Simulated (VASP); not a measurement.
# Al3Ru2 (P6_3/m) in VASP: notebook

Runs on Al3Ru2. Level: PBE. Tasks: single point.

Program: VASP 6.6.1. These are calculated values, not measurements. Logs are shortened: lines on timing, memory, paths and dates and some standing lists are left out, and cuts for length are marked.

**1. The cell of the first run**

It takes space group P6_3/m (No. 176, hexagonal). Conventional cell: a = 7.104 Å, b = 7.104 Å, c = 3.546 Å, α = 90.00°, β = 90.00°, γ = 120.00°. Al (site symmetry m) has 5 Ru at 2.58 to 2.85 Å and 8 Al at 3.04 to 3.25 Å within 3.4 Å. Ru (site symmetry -3) has 2 Ru at 1.77 Å within 2.4 Å. Within 3.4 Å of Ru (site symmetry -6) lie 9 Al at 2.58 to 2.85 Å.

The cell was generated, and may not be a known phase.

**2. Single point, PBE**

INCAR reads:

```
ALGO     = Normal         # electronic algorithm
EDIFF    = 1E-6           # SCF threshold, eV
ENCUT    = 560            # plane-wave cutoff, eV
GGA      = PE             # functional
GGA_COMPAT= F            
ISIF     = 2              # what is computed and relaxed
ISMEAR   = 0              # smearing method
LASPH    = T              # aspherical terms in the spheres
LCHARG   = F              # write CHGCAR
LREAL    = F              # projectors in reciprocal space
LWAVE    = F              # write WAVECAR
NBANDS   = 52             # bands
NELM     = 120            # most SCF steps
PREC     = Accurate       # precision mode
SIGMA    = 0.1            # smearing width, eV
```

KPOINTS reads:

```
k-points
0
Gamma
  3 3 6
```

POSCAR reads:

```
Al3Ru2
1.0
    7.1044020700      0.0000000000      0.0000000000
   -3.5522010300      6.1525926700      0.0000000000
    0.0000000000      0.0000000000      3.5463370700
Al Ru
6 4
Direct
    0.3847000000      0.0915000000      0.2500000000
    0.2932000000      0.3847000000      0.7500000000
    0.9085000000      0.2932000000      0.2500000000
    0.6153000000      0.9085000000      0.7500000000
    0.7068000000      0.6153000000      0.2500000000
    0.0915000000      0.7068000000      0.7500000000
    0.0000000000      0.0000000000      0.0000000000
    0.0000000000      0.0000000000      0.5000000000
    0.3333333300      0.6666666700      0.2500000000
    0.6666666700      0.3333333300      0.7500000000
```

Potentials or basis: VASP PAW PBE potentials, release 64 (Al, Ru_sv).

Launch:

```
> cat potpaw_PBE.64/Al/POTCAR potpaw_PBE.64/Ru_sv/POTCAR > POTCAR
> mpirun -np 1 vasp_std > vasp.out
```

OUTCAR:

```text
EDIFF = 1E-6
   ENCUT = 560
   GGA = PE
   ISIF = 2
   ISMEAR = 0
   LASPH = T
   LREAL = F
   NELM = 120
   PREC = Accurate

 ion  position               nearest neighbor table
   1  0.385  0.092  0.250-  10 2.58  10 2.58   7 2.63   8 2.63   9 2.85   2 3.04   2 3.04   6 3.04
                             6 3.04   4 3.11   4 3.11   5 3.25   3 3.25
   2  0.293  0.385  0.750-   9 2.58   9 2.58   7 2.63   8 2.63  10 2.85   1 3.04   1 3.04   3 3.04
                             3 3.04   5 3.11   5 3.11   6 3.25   4 3.25
   3  0.908  0.293  0.250-  10 2.58  10 2.58   7 2.63   8 2.63   9 2.85   4 3.04   4 3.04   2 3.04
                             2 3.04   6 3.11   6 3.11   5 3.25   1 3.25
   4  0.615  0.908  0.750-   9 2.58   9 2.58   7 2.63   8 2.63  10 2.85   5 3.04   5 3.04   3 3.04
                             3 3.04   1 3.11   1 3.11   2 3.25   6 3.25
   5  0.707  0.615  0.250-  10 2.58  10 2.58   7 2.63   8 2.63   9 2.85   4 3.04   4 3.04   6 3.04
                             6 3.04   2 3.11   2 3.11   3 3.25   1 3.25
   6  0.092  0.707  0.750-   9 2.58   9 2.58   7 2.63   8 2.63  10 2.85   1 3.04   1 3.04   5 3.04
                             5 3.04   3 3.11   3 3.11   2 3.25   4 3.25
   7  0.000  0.000  0.000-   8 1.77   8 1.77   3 2.63   6 2.63   5 2.63   2 2.63   1 2.63   4 2.63

   8  0.000  0.000  0.500-   7 1.77   7 1.77   3 2.63   6 2.63   5 2.63   2 2.63   1 2.63   4 2.63

   9  0.333  0.667  0.250-   6 2.58   6 2.58   4 2.58   4 2.58   2 2.58   2 2.58   1 2.85   3 2.85
                             5 2.85
  10  0.667  0.333  0.750-   3 2.58   3 2.58   1 2.58   1 2.58   5 2.58   5 2.58   4 2.85   6 2.85
                             2 2.85

  LATTYP: Found a hexagonal cell.
 ALAT       =     7.1044020700
 C/A-ratio  =     0.4991746012

  Lattice vectors:

 A1 = (   7.1044020700,   0.0000000000,   0.0000000000)
 A2 = (  -3.5522010300,   6.1525926700,   0.0000000000)
 A3 = (   0.0000000000,   0.0000000000,   3.5463370700)

Analysis of symmetry for initial positions (statically):
=====================================================================
 Subroutine PRICEL returns:
 Original cell was already a primitive cell.

 Routine SETGRP: Setting up the symmetry group for a
 hexagonal supercell.

 Subroutine GETGRP returns: Found 12 space group operations
 (whereof  6 operations were pure point group operations)
 out of a pool of 24 trial point group operations.

The static configuration has the point symmetry S_6 .
 The point group associated with its full space group is C_6h.

Analysis of symmetry for dynamics (positions and initial velocities):
=====================================================================
 Subroutine PRICEL returns:
 Original cell was already a primitive cell.

 Routine SETGRP: Setting up the symmetry group for a
 hexagonal supercell.

 Subroutine GETGRP returns: Found 12 space group operations
 (whereof  6 operations were pure point group operations)
 out of a pool of 24 trial point group operations.

The dynamic configuration has the point symmetry S_6 .
 The point group associated with its full space group is C_6h.

 Subroutine INISYM returns: Found 12 space group operations
 (whereof  6 operations are pure point group operations),
 and found     1 'primitive' translations

----------------------------------------------------------------------------------------

                                     Primitive cell

  volume of cell :     155.0121

  direct lattice vectors                    reciprocal lattice vectors
     7.104402070  0.000000000  0.000000000     0.140757799  0.081266553  0.000000000
    -3.552201030  6.152592670  0.000000000     0.000000000  0.162533107  0.000000000
     0.000000000  0.000000000  3.546337070     0.000000000  0.000000000  0.281981092

  length of vectors
     7.104402070  7.104402066  3.546337070     0.162533106  0.162533107  0.281981092

  position of ions in fractional coordinates (direct lattice)
     0.384700000  0.091500000  0.250000000
     0.293200000  0.384700000  0.750000000
     0.908500000  0.293200000  0.250000000
     0.615300000  0.908500000  0.750000000
     0.706800000  0.615300000  0.250000000
     0.091500000  0.706800000  0.750000000
     0.000000000  0.000000000  0.000000000
     0.000000000  0.000000000  0.500000000
     0.333333330  0.666666670  0.250000000
     0.666666670  0.333333330  0.750000000

  ion indices of the primitive-cell ions
   primitive index   ion index
                 1           1
                 2           2
                 3           3
                 4           4
                 5           5
                 6           6
                 7           7
                 8           8
                 9           9
                10          10

----------------------------------------------------------------------------------------

 KPOINTS: k-points

Automatic generation of k-mesh.
 Grid dimensions read from file:
 generate k-points for:    3    3    6

 Generating k-lattice:

  Cartesian coordinates                     Fractional coordinates (reciprocal lattice)
     0.046919266  0.027088851  0.000000000     0.333333333  0.000000000  0.000000000
     0.000000000  0.054177702  0.000000000     0.000000000  0.333333333  0.000000000
     0.000000000  0.000000000  0.046996849     0.000000000  0.000000000  0.166666667

  Length of vectors
     0.054177702  0.054177702  0.046996849

  Shift w.r.t. Gamma in fractional coordinates (k-lattice)
     0.000000000  0.000000000  0.000000000

 Subroutine IBZKPT returns following result:
 ===========================================

 Found     12 irreducible k-points:

 Following reciprocal coordinates:
            Coordinates               Weight
  0.000000  0.000000  0.000000      1.000000
  0.333333  0.000000  0.000000      6.000000
  0.333333  0.333333  0.000000      2.000000
  0.000000  0.000000  0.166667      2.000000
  0.333333  0.000000  0.166667     12.000000
  0.333333  0.333333  0.166667      4.000000
  0.000000  0.000000  0.333333      2.000000
  0.333333  0.000000  0.333333     12.000000
  0.333333  0.333333  0.333333      4.000000
  0.000000  0.000000  0.500000      1.000000
  0.333333  0.000000  0.500000      6.000000
  0.333333  0.333333  0.500000      2.000000
   k-points           NKPTS =     12   k-points in BZ     NKDIM =     12   number of bands    NBANDS=     52
   number of dos      NEDOS =    301   number of ions     NIONS =     10
   total plane-waves  NPLWV =  87808
   dimension x,y,z NGX =    56 NGY =   56 NGZ =   28
   dimension x,y,z NGXF=   112 NGYF=  112 NGZF=   56
   ions per type =               6   4
   NGX,Y,Z   is equivalent  to a cutoff of  13.10, 13.10, 13.13 a.u.
   NGXF,Y,Z  is equivalent  to a cutoff of  26.21, 26.21, 26.25 a.u.
 SYSTEM =  unknown system
   PREC   = accura    normal or accurate (medium, high low for compatibility)
   ISTART =      0    job   : 0-new  1-cont  2-samecut
   ICHARG =      2    charge: 1-file 2-atom 10-const
   ISPIN  =      1    spin polarized calculation?
   LNONCOLLINEAR =      F non collinear calculations
   LSORBIT =      F    spin-orbit coupling
   LASPH  =      T    aspherical Exc in radial PAW
   ENCUT  =  560.0 eV  41.16 Ry    6.42 a.u.  13.71 13.71  6.84*2*pi/ulx,y,z
   NELM   =    120;   NELMIN=  2; NELMDL= -5     # of ELM steps
   EDIFF  = 0.1E-05   stopping-criterion for ELM
   LREAL  =      F    real-space projection
   EDIFFG = 0.1E-04   stopping-criterion for IOM
   NSW    =      0    number of steps for IOM
   IBRION =     -1    ionic relax: 0-MD 1-quasi-New 2-CG
   NFREE  =      0    steps in history (QN), initial steepest desc. (CG)
   ISIF   =      2    stress and relaxation
   ISYM   =      2    0-nonsym 1-usesym 2-fastsym
   POTIM  = 0.5000    time-step for ionic-motion
   TEBEG  =    0.0;   TEEND  =   0.0 temperature during run
   PSTRESS=    0.0 pullay stress
   NELECT =      82.0000    total number of electrons
   NUPDOWN=      -1.0000    fix difference up-down
   EMIN   =  10.00;   EMAX   =-10.00  energy-range for DOS
   EFERMI =   0.00;   METHOD = LEGACY
   ISMEAR =     0;   SIGMA  =   0.10  broadening in eV -4-tet -1-fermi 0-gaus
   EFERMI_NEDOS =   21; number of points for ismear=-14 and -15
   IALGO  =     38    algorithm
   IMIX   =      4    mixing-type and parameters
     AMIX     =   0.40;   BMIX     =  1.00
     AMIX_MAG =   1.60;   BMIX_MAG =  1.00
  volume/ion in A,a.u.               =      15.50       104.61
  Fermi-wavevector in a.u.,A,eV,Ry     =   1.324009  2.502014 23.851004  1.752999
  Thomas-Fermi vector in A             =   2.453575
   LORBIT       =      0    0 simple, 1 ext, 2 COOP (PROOUT), +10 PAW based schemes
   GGA     = PE    functional components
   LHFCALC =     F    Hartree Fock is set to
   AEXX    =    0.0000 exact exchange contribution
   IVDW    =     0    specifies the selected vdW correction
   LEPSILON=     F    determine dielectric tensor
   LRPA    =     F    only Hartree local field effects (RPA)
 non-spin polarized calculation
 Gauss-broadening in eV      SIGMA  =   0.10
  energy-cutoff  :      560.00
  volume of cell :      155.01
 maximum number of plane-waves:      4730
 NGX is ok and might be reduce to    56
   NGX = 27   NGY = 27   NGZ = 13

 number of electron      82.0000012 magnetization

 Free energy of the ion-electron system (eV)
  ---------------------------------------------------
  ext. energy  EPLUGINS =         0.00000000
  ---------------------------------------------------
  free energy    TOTEN  =       -48.51105307 eV

  energy without entropy =      -48.47393739  energy(sigma->0) =      -48.49249523

 E-fermi :  10.0458     XC(G=0): -11.4304

 val. band max:       10.0393976159   @ k =   0.3333   0.3333   0.5000
 cond. band min:      10.1100439447   @ k =   0.3333   0.0000   0.3333
 fundamental gap:      0.0706463288
 Fermi energy:        10.0458411946

 k-point     1 :       0.0000    0.0000    0.0000
  band No.  band energies     occupation
      1     -65.9081      2.00000
      2     -62.1786      2.00000
      3     -61.7724      2.00000
      4     -61.7724      2.00000
      5     -41.9225      2.00000
      6     -34.5306      2.00000
[... 649 lines left out ...]
     51      14.7013      0.00000
     52      14.7013      0.00000

------------------------ aborting loop because EDIFF is reached ----------------------------------------

  FORCE on cell =-STRESS in cart. coord.  units (eV):
  Direction    XX          YY          ZZ          XY          YZ          ZX
  --------------------------------------------------------------------------------------
  -------------------------------------------------------------------------------------
  Total        1.1936784      1.1936784    102.3207148      0.0000001      0.0000000      0.0000000
  in kB       12.3376432     12.3376432   1057.5683373      0.0000012      0.0000000      0.0000000
  external PRESSURE =     360.7478746 kB  Pullay stress =       0.0000000 kB

 VOLUME and BASIS-vectors are now :
 -----------------------------------------------------------------------------
  energy-cutoff  :      560.00
  volume of cell :      155.01
      direct lattice vectors                 reciprocal lattice vectors
     7.104402070  0.000000000  0.000000000     0.140757799  0.081266553  0.000000000
    -3.552201030  6.152592670  0.000000000     0.000000000  0.162533107  0.000000000
     0.000000000  0.000000000  3.546337070     0.000000000  0.000000000  0.281981092

 POSITION                                       TOTAL-FORCE (eV/Angst)
 -----------------------------------------------------------------------------------
      2.40804      0.56296      0.88658         1.319953     -0.382353      0.000000
      0.71648      2.36690      2.65975         0.991104      0.951936      0.000000
      5.41284      1.80394      0.88658        -0.328849      1.334289     -0.000000
      1.14416      5.58963      2.65975        -1.319953      0.382353     -0.000000
      2.83572      3.78569      0.88658        -0.991104     -0.951936     -0.000000
     -1.86064      4.34865      2.65975         0.328849     -1.334289      0.000000
      0.00000      0.00000      0.00000         0.000000      0.000000      0.000000
      0.00000      0.00000      1.77317         0.000000      0.000000      0.000000
     -0.00000      4.10173      0.88658         0.000000      0.000000     -0.000000
      3.55220      2.05086      2.65975         0.000000     -0.000000      0.000000
 -----------------------------------------------------------------------------------
    total drift:                                0.000000      0.000000     -0.000000

  FREE ENERGIE OF THE ION-ELECTRON SYSTEM (eV)
  ---------------------------------------------------
  free  energy   TOTEN  =       -48.5110530670 eV

  energy  without entropy=      -48.4739373904  energy(sigma->0) =      -48.49249523
```

Run time: 2 min. Hardware: 1 thread of Intel Xeon Platinum 8488C (Sapphire Rapids), shared host; peak memory 0.31 GiB.

Results:

```
Free energy            : -48.5111 eV
Pressure               : 36.1 GPa
Largest force          : 1.374 eV/Å
Band gap on the k mesh : zero (bands 41 and 42 overlap by 1.70 eV)
```

Forces on the atoms (eV/Å):
```
Al   1.320 -0.382  0.000
Al   0.991  0.952  0.000
Al  -0.329  1.334  0.000
Al  -1.320  0.382  0.000
Al  -0.991 -0.952  0.000
Al   0.329 -1.334  0.000
Ru   0.000  0.000  0.000
Ru   0.000  0.000  0.000
Ru   0.000  0.000  0.000
Ru   0.000  0.000  0.000
```

Caveat: atoms lie so close that the PAW spheres overlap strongly, which falsifies energies and pressures; the stress differs along the axes, from 1 to 106 GPa; forces of over 1 eV/Å act on the atoms, so gaps and moduli don't describe the material at rest.

(Part 1 of 2 ends here.)

The gap in the log of VASP goes by the Fermi energy; the results here count the filled bands.